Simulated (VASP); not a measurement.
# AlAs (R3m) in VASP: a series of runs, part 2 of 2

VASP 6.6.1.

### 4 Single point, PBEsol

Contents of INCAR:

```
PREC = Accurate ; ENCUT = 500
EDIFF = 1E-6 ; ISMEAR = 0
SIGMA = 0.02 ; LREAL = F
LASPH = T ; NELM = 120
ALGO = Normal ; ISIF = 2
LWAVE = F ; LCHARG = T
GGA = PS ; LELF = T
LVHAR = T ; ISYM = 0
NBANDS = 11 ; GGA_COMPAT = F
```

Contents of KPOINTS:

```
regular mesh
0
Gamma
  9 9 11
```

Contents of POSCAR:

```
AlAs
1.0
    4.0010046250      0.0000000000      0.0000000000
   -2.0005023125      3.4649716459      0.0000000000
    2.0005023125     -1.1549905486      3.2875735485
Al As
1 1
Direct
    0.0000000000      0.0000000000      0.0000000000
    0.7500000000      0.2500000000      0.7500000000
```

Potentials or basis: VASP PAW PBE potentials, release 64 (Al, As).

Run with:

```bash
$ cat potpaw_PBE.64/Al/POTCAR potpaw_PBE.64/As/POTCAR > POTCAR
$ mpirun -np 1 vasp_std > vasp.out
```

OUTCAR:

```text
PREC = Accurate
   ENCUT = 500
   EDIFF = 1E-6
   ISMEAR = 0
   LREAL = F
   LASPH = T
   NELM = 120
   ISIF = 2
   GGA = PS
   ISYM = 0

 ion  position               nearest neighbor table
   1  0.000  0.000  0.000-   2 2.45   2 2.45   2 2.45   2 2.47
   2  0.750  0.250  0.750-   1 2.45   1 2.45   1 2.45   1 2.47

IMPORTANT INFORMATION: All symmetrisations will be switched off!
NOSYMM: (Re-)initialisation of all symmetry stuff for point group C_1.

----------------------------------------------------------------------------------------

                                     Primitive cell

  volume of cell :      45.5768

  direct lattice vectors                    reciprocal lattice vectors
     4.001004625  0.000000000  0.000000000     0.249937227  0.144301325 -0.101391901
    -2.000502313  3.464971646  0.000000000     0.000000000  0.288602650  0.101391901
     2.000502313 -1.154990549  3.287573549     0.000000000  0.000000000  0.304175704

  length of vectors
     4.001004625  4.001004625  4.017978659     0.305895092  0.305895092  0.304175704

  position of ions in fractional coordinates (direct lattice)
     0.000000000  0.000000000  0.000000000
     0.750000000  0.250000000  0.750000000

  ion indices of the primitive-cell ions
   primitive index   ion index
                 1           1
                 2           2

----------------------------------------------------------------------------------------

 KPOINTS: regular mesh

Automatic generation of k-mesh.
 Grid dimensions read from file:
 generate k-points for:    9    9   11

 Generating k-lattice:

  Cartesian coordinates                     Fractional coordinates (reciprocal lattice)
     0.027770803  0.016033481 -0.011265767     0.111111111  0.000000000  0.000000000
     0.000000000  0.032066961  0.011265767     0.000000000  0.111111111  0.000000000
     0.000000000  0.000000000  0.027652337     0.000000000  0.000000000  0.090909091

  Length of vectors
     0.033988344  0.033988344  0.027652337

  Shift w.r.t. Gamma in fractional coordinates (k-lattice)
     0.000000000  0.000000000  0.000000000

 -----------------------------------------------------------------------------
|                                                                             |
|           W    W    AA    RRRRR   N    N  II  N    N   GGGG   !!!           |
|           W    W   A  A   R    R  NN   N  II  NN   N  G    G  !!!           |
|           W    W  A    A  R    R  N N  N  II  N N  N  G       !!!           |
|           W WW W  AAAAAA  RRRRR   N  N N  II  N  N N  G  GGG   !            |
|           WW  WW  A    A  R   R   N   NN  II  N   NN  G    G                |
|           W    W  A    A  R    R  N    N  II  N    N   GGGG   !!!           |
|                                                                             |
|     Your reciprocal lattice and k-lattice belong to different lattice       |
|     classes:                                                                |
|                                                                             |
|        The reciprocal lattice is rhombohedral (trigonal),                   |
|        whereas your k-lattice is base-centered monoclinic.                  |
|                                                                             |
|     Results are often still useful ...                                      |
|                                                                             |
 -----------------------------------------------------------------------------

[... 41 lines left out ...]
   NGX,Y,Z   is equivalent  to a cutoff of  12.47, 12.47, 12.41 a.u.
   NGXF,Y,Z  is equivalent  to a cutoff of  24.93, 24.93, 24.83 a.u.
 SYSTEM =  unknown system
   PREC   = accura    normal or accurate (medium, high low for compatibility)
   ISTART =      0    job   : 0-new  1-cont  2-samecut
   ICHARG =      2    charge: 1-file 2-atom 10-const
   ISPIN  =      1    spin polarized calculation?
   LNONCOLLINEAR =      F non collinear calculations
   LSORBIT =      F    spin-orbit coupling
   LASPH  =      T    aspherical Exc in radial PAW
   ENCUT  =  500.0 eV  36.75 Ry    6.06 a.u.   7.29  7.29  7.33*2*pi/ulx,y,z
   NELM   =    120;   NELMIN=  2; NELMDL= -5     # of ELM steps
   EDIFF  = 0.1E-05   stopping-criterion for ELM
   LREAL  =      F    real-space projection
   EDIFFG = 0.1E-04   stopping-criterion for IOM
   NSW    =      0    number of steps for IOM
   IBRION =     -1    ionic relax: 0-MD 1-quasi-New 2-CG
   NFREE  =      0    steps in history (QN), initial steepest desc. (CG)
   ISIF   =      2    stress and relaxation
   ISYM   =      0    0-nonsym 1-usesym 2-fastsym
   POTIM  = 0.5000    time-step for ionic-motion
   TEBEG  =    0.0;   TEEND  =   0.0 temperature during run
   PSTRESS=    0.0 pullay stress
   NELECT =       8.0000    total number of electrons
   NUPDOWN=      -1.0000    fix difference up-down
   EMIN   =  10.00;   EMAX   =-10.00  energy-range for DOS
   EFERMI =   0.00;   METHOD = LEGACY
   ISMEAR =     0;   SIGMA  =   0.02  broadening in eV -4-tet -1-fermi 0-gaus
   EFERMI_NEDOS =   21; number of points for ismear=-14 and -15
   IALGO  =     38    algorithm
   IMIX   =      4    mixing-type and parameters
     AMIX     =   0.40;   BMIX     =  1.00
     AMIX_MAG =   1.60;   BMIX_MAG =  1.00
  volume/ion in A,a.u.               =      22.79       153.78
  Fermi-wavevector in a.u.,A,eV,Ry     =   0.916622  1.732164 11.431549  0.840195
  Thomas-Fermi vector in A             =   2.041498
   LORBIT       =      0    0 simple, 1 ext, 2 COOP (PROOUT), +10 PAW based schemes
   GGA     = PS    functional components
   LHFCALC =     F    Hartree Fock is set to
   AEXX    =    0.0000 exact exchange contribution
   IVDW    =     0    specifies the selected vdW correction
   LEPSILON=     F    determine dielectric tensor
   LRPA    =     F    only Hartree local field effects (RPA)
 non-spin polarized calculation
 Gauss-broadening in eV      SIGMA  =   0.02
  energy-cutoff  :      500.00
  volume of cell :       45.58
 maximum number of plane-waves:      1177
 NGX is ok and might be reduce to    30
   NGX = 15   NGY = 15   NGZ = 15

 number of electron       8.0000000 magnetization

 Free energy of the ion-electron system (eV)
  ---------------------------------------------------
  ext. energy  EPLUGINS =         0.00000000
  ---------------------------------------------------
  free energy    TOTEN  =       -10.06525159 eV

  energy without entropy =      -10.06525159  energy(sigma->0) =      -10.06525159

 E-fermi :   3.8467     XC(G=0):  -9.1767

 val. band max:        3.7668648444   @ k =   0.0000   0.0000   0.0000
 cond. band min:       5.1485155154   @ k =   0.0000  -0.4444   0.4545
 fundamental gap:      1.3816506711
 Fermi energy:         3.8467019062

 k-point     1 :       0.0000    0.0000    0.0000
  band No.  band energies     occupation
      1      -8.1003      2.00000
      2       3.7427      2.00000
      3       3.7669      2.00000
      4       3.7669      2.00000
      5       5.6983      0.00000
      6       7.9591      0.00000
      7       8.0426      0.00000
      8       8.0426      0.00000
      9      12.4435      0.00000
     10      12.7403      0.00000
     11      12.7403      0.00000
[... 309 lines left out ...]
 k-point    24 :       0.0000    0.3333    0.0000
  band No.  band energies     occupation
      1      -7.1514      2.00000
      2      -0.7420      2.00000
      3       3.0867      2.00000
      4       3.0928      2.00000
      5       6.0346      0.00000
      6       8.5356      0.00000
      7       8.6008      0.00000
      8      11.1194      0.00000
      9      12.6931      0.00000
     10      12.7738      0.00000
     11      12.9643      0.00000

 [... further k-points ...]

------------------------ aborting loop because EDIFF is reached ----------------------------------------

  FORCE on cell =-STRESS in cart. coord.  units (eV):
  Direction    XX          YY          ZZ          XY          YZ          ZX
  --------------------------------------------------------------------------------------
  -------------------------------------------------------------------------------------
  Total        0.2193883      0.2194006     -0.0558741      0.0000107     -0.0000649      0.0001130
  in kB        7.7122269      7.7126611     -1.9641594      0.0003746     -0.0022826      0.0039734
  external PRESSURE =       4.4869095 kB  Pullay stress =       0.0000000 kB

 VOLUME and BASIS-vectors are now :
 -----------------------------------------------------------------------------
  energy-cutoff  :      500.00
  volume of cell :       45.58
      direct lattice vectors                 reciprocal lattice vectors
     4.001004625  0.000000000  0.000000000     0.249937227  0.144301325 -0.101391901
    -2.000502313  3.464971646  0.000000000     0.000000000  0.288602650  0.101391901
     2.000502313 -1.154990549  3.287573549     0.000000000  0.000000000  0.304175704

 POSITION                                       TOTAL-FORCE (eV/Angst)
 -----------------------------------------------------------------------------------
      0.00000      0.00000      0.00000         0.000029     -0.000016      0.057791
      4.00100      0.00000      2.46568        -0.000029      0.000016     -0.057791
 -----------------------------------------------------------------------------------
    total drift:                               -0.000001      0.000000     -0.000028

  FREE ENERGIE OF THE ION-ELECTRON SYSTEM (eV)
  ---------------------------------------------------
  free  energy   TOTEN  =       -10.0652515925 eV

  energy  without entropy=      -10.0652515925  energy(sigma->0) =      -10.06525159
```

Wall time 6.6 min (1 thread of Intel Xeon 8259CL, shared host); peak memory 0.35 GiB.

What came out:

```yaml
Free_energy: -10.0653 eV
Pressure: 0.4 GPa
Largest_force: 0.058 eV/Å
Band_gap_on_the_k_mesh: 1.38 eV (least direct gap 1.93 eV)
```

Forces in eV/Å, atoms in the order of the input:
```
Al   0.000  0.000  0.058
As   0.000  0.000 -0.058
```

Stress tensor (GPa, compression positive):
```
 0.77  0.00  0.00
 0.00  0.77  0.00
 0.00  0.00 -0.20
```

Levels at points of the mesh, in eV from the valence-band top:
```
           k point  band 2  band 3  band 4  band 5  band 6  band 7
(0.00, 0.00, 0.00)   -0.02    0.00    0.00    1.93    4.19    4.28
```

Caveat: the PAW data sets were made with another functional, which shifts forces and pressure a little.
